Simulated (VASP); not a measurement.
SnGe2:

```xyz
6
Lattice="4.9795 0.0000 0.0000 -2.4897 4.3124 0.0000 0.0000 0.0000 5.8566" Properties=species:S:1:pos:R:3 pbc="T T T"
Ge    0.0000    2.8749    4.3924
Ge    2.4897    1.4375    1.4641
Ge    0.0000    0.0000    0.0000
Ge    0.0000    0.0000    2.9283
Sn    0.0000    2.8749    1.4641
Sn    2.4897    1.4375    4.3924
```

* Program: VASP 6.6.1
* Task: relaxation of cell and atoms
* Functional: PBEsol
* Potentials or basis: VASP PAW PBE potentials, release 64 (Ge_d, Sn_d)
* Cutoff: 500 eV
* k mesh: 12 × 12 × 6
* Occupations: gaussian, width 0.1 eV
* Spin: no spin polarisation

At the start: pressure 0.2 GPa; volume 20.96 Å³/atom.

Where does the relaxation end?

Over 6 steps the energy falls by 2.3 meV/atom and the volume is 21.05 Å³/atom (+0.4 %); space group P6_3/mmc (No. 194, to 0.1 Å) before and after.

The path:
```csv
step,energy change (eV),largest force (eV/Å),pressure (GPa),volume (Å³)
1,0.0000,0.0000,0.19,125.76
2,-0.0110,0.0000,-0.01,126.20
3,-0.0134,0.0000,-0.12,126.47
4,-0.0134,0.0000,-0.12,126.50
5,-0.0135,0.0000,0.06,126.18
6,-0.0135,0.0000,-0.03,126.29
```

Final structure:
```yaml
crystal:
  lattice:
    - [5.02437, 0.00000, 0.00000]
    - [-2.51218, 4.35123, 0.00000]
    - [0.00000, 0.00000, 5.77658]
  atoms:
    - { symbol: Ge, position: [0.33333, 0.66667, 0.75000] }
    - { symbol: Ge, position: [0.66667, 0.33333, 0.25000] }
    - { symbol: Ge, position: [0.00000, 0.00000, 0.00000] }
    - { symbol: Ge, position: [0.00000, 0.00000, 0.50000] }
    - { symbol: Sn, position: [0.33333, 0.66667, 0.25000] }
    - { symbol: Sn, position: [0.66667, 0.33333, 0.75000] }
```

Caveat: the PAW data sets were made with another functional, which shifts forces and pressure a little.

Time and hardware: the PBEsol cell relaxation behind this (6 atoms in its input) took 28 min on one MPI rank of virtual AMD Turin. The command was `mpirun -np 1 vasp_std > vasp.out`. The host was shared, so the time is rough.
